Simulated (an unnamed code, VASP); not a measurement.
# HfSi: VASP beside the unnamed code

```xyz
16
Lattice="0.0000 -3.7596 0.0000 0.0000 0.0000 -5.2017 13.8936 0.0000 0.0000" Properties=species:S:1:pos:R:3 pbc="T T T"
Hf    9.7251   -2.8197   -4.5438
Hf    2.9033   -2.8197   -4.5438
Hf   10.7403   -0.9399   -1.9429
Hf    3.9185   -0.9399   -1.9429
Hf   13.1360   -2.8197   -3.2588
Hf    6.3142   -2.8197   -3.2588
Hf    0.5076   -0.9399   -0.6580
Hf    7.3294   -0.9399   -0.6580
Si    8.8210   -2.8197   -1.8716
Si    1.9992   -2.8197   -1.8716
Si   11.6444   -0.9399   -4.4725
Si    4.8226   -0.9399   -4.4725
Si   12.2319   -2.8197   -0.7293
Si    5.4101   -2.8197   -0.7293
Si    1.4117   -0.9399   -3.3302
Si    8.2335   -0.9399   -3.3302
```

Alike in both runs: task single point; functional PBEsol; k mesh 10 × 8 × 3; occupations gaussian, width 0.15 eV; no spin polarisation.

|  | VASP | unnamed code |
| --- | --- | --- |
| version | VASP 6.6.1 | unnamed code |
| potentials or method | VASP PAW PBE potentials, release 64 (Hf_pv, Si), cutoff 500 eV | scalar-relativistic, plane waves, PAW |
| valence electrons in the cell | 112 | 240 |

VASP gave:

* gap on the k mesh at the Fermi level (eV): none
* pressure (GPa): -2.1
* traceless stress, the component that is largest in VASP (GPa): -2.06
* rms of the force components (eV/Å): 0.334

Task: What did the unnamed code give for the same quantities?

Result: gap on the k mesh at the Fermi level (eV): none; pressure (GPa): -2.2; traceless stress, the component that is largest in VASP (GPa): -2.07; rms of the force components (eV/Å): 0.332.

VASP's potentials were made for PBE, not for PBEsol. Atom by atom the forces differ by 0.005 eV/Å (rms over components). A gap of «none» marks a metal or a gap that the smearing closes. VASP's potentials hold 112 valence electrons a cell and the unnamed code's 240, so a difference there can come from the potentials and not from the codes.

Spin-orbit coupling is off throughout.

How long it took:

|  | VASP | unnamed code |
| --- | --- | --- |
| wall time | not given | 37 s |
| run on | 1 core | 2 threads |
| processor | Intel Xeon 8259CL | AMD EPYC 9R45 (Zen 5) |
| launch command | `mpirun -np 1 vasp_std > vasp.out` | `dft run input.yaml --threads 2 --pin off --max-ram 5120MiB --backend cpu --events-out ev --progress --plain --runs-dir out` |

Each time is that of a single run on a host shared with other jobs, which can slow it. A run may also have computed things that aren't shown. The unnamed code was a development build. These times show the scale of the cost.
